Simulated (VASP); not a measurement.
NiTeSCl: single point with PBE+D3(BJ)

NiTeSCl, a slab with vacuum:

```
Ni S Te Cl
1.0
     3.44711    0.00000    0.00000
    -1.72355    2.98528    0.00000
     0.00000    0.00000   18.24844
Ni S Te Cl
1 1 1 1
Cartesian
  0.0000 0.0000 5.6930
  0.0000 1.9902 6.7484
  0.0000 1.9902 4.0000
  1.1490 2.9853 8.7782
```

```yaml
Program: VASP 6.6.1
Task: single point
Functional: PBE
Dispersion: D3(BJ)
Potentials_or_basis: VASP PAW PBE potentials, release 64 (Ni, S, Te, Cl)
Cutoff: 520 eV
k_mesh: 9 × 9 × 1
Occupations: gaussian, width 0.1 eV
Spin: collinear spin
Starting_moments: "[0.0, 0.0, 0.0, 1.0] μB"
```

```
Largest force                                         : 0.793 eV/Å
Net moment                                            : 0.00 μB per cell
Valence electrons inside the program's atomic spheres : Ni 9.39; S 3.53; Te 3.33; Cl 5.00
Dispersion energy per atom                            : -0.294 eV
```

Forces in eV/Å, atoms in the order of the input:
```
Ni  -0.061 -0.167 -0.309
S    0.530  0.335  0.484
Te  -0.016 -0.009 -0.152
Cl  -0.453 -0.159 -0.023
```

Levels at points of the mesh, in eV from the Fermi level:
Spin up:
```tsv
k point	band 13	band 14	band 15	band 16	band 17	band 18
(0.00, 0.00, 0.00)	0.51	0.81	1.38	2.24	2.24	3.79
```
Spin down:
| k point | band 11 | band 12 | band 13 | band 14 | band 15 | band 16 | band 17 | band 18 | band 19 | band 20 |
| --- | --- | --- | --- | --- | --- | --- | --- | --- | --- | --- |
| (0.00, 0.00, 0.00) | -0.54 | -0.06 | 0.51 | 0.81 | 1.38 | 2.24 | 2.24 | 3.79 | 4.86 | 5.95 |

Run time: 22 min on 1 thread of Intel Xeon 8259CL (shared host), peak memory 0.65 GiB.

Caveat: spin-orbit coupling is left out, which moves the levels of the heavy elements; semilocal functionals often make such compounds metallic where correlation or magnetic order opens a gap, which also shifts bond lengths. With open d or f shells a metallic result of PBE can be an artefact of self-interaction; +U or a hybrid may open a gap.
